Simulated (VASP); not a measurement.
A run of VASP 6.6.1 is set up as follows.

The input INCAR:

```
SYSTEM = P
ALGO = Normal ; EDIFF = 1E-6
ENCUT = 520 ; GGA = PE
ISIF = 2 ; ISMEAR = 0
LASPH = .True. ; LCHARG = .True.
LELF = .True. ; LREAL = .False.
LVHAR = .True. ; LWAVE = .False.
NBANDS = 14 ; NELM = 100
PREC = Accurate ; SIGMA = 0.1
```

Contents of KPOINTS:

```
k-points
0
Gamma
  6 6 4
  0 0 0
```

Contents of POSCAR:

```
P
1.0
    3.4365465046      0.0000000000      0.0000000000
   -1.7182732523      2.9761365742      0.0000000000
    0.0000000000      0.0000000000      4.2806606864
P
3
Direct
    0.3333003149      0.0000000000      0.3333333333
    0.0000000000      0.3333003149      0.6666666667
    0.6666996851      0.6666996851      0.0000000000
```

Potentials or basis: VASP PAW PBE potentials, release 64 (P).

Run with:

```bash
$ cat potpaw_PBE.64/P/POTCAR > POTCAR
$ mpirun -np 1 vasp_std > vasp.out
```

(1) What does it give for the band gap on the k mesh?

(2) Estimate the pressure.

Answers

(1) zero (an odd number of electrons rules out a gap without spin polarisation).

(2) -0.2 GPa.

Caveat: the k points lie up to 0.37 Å⁻¹ apart, too coarse for converged energies and pressures of a metal; an odd number of electrons without spin polarisation forces a metal; a magnetic or distorted state may lie lower.

Time and hardware: the PBE single point behind this (3 atoms in its input) needed 5.2 s of wall time on one MPI rank of Intel Xeon 6975P-C (Granite Rapids). The host was shared with other jobs.
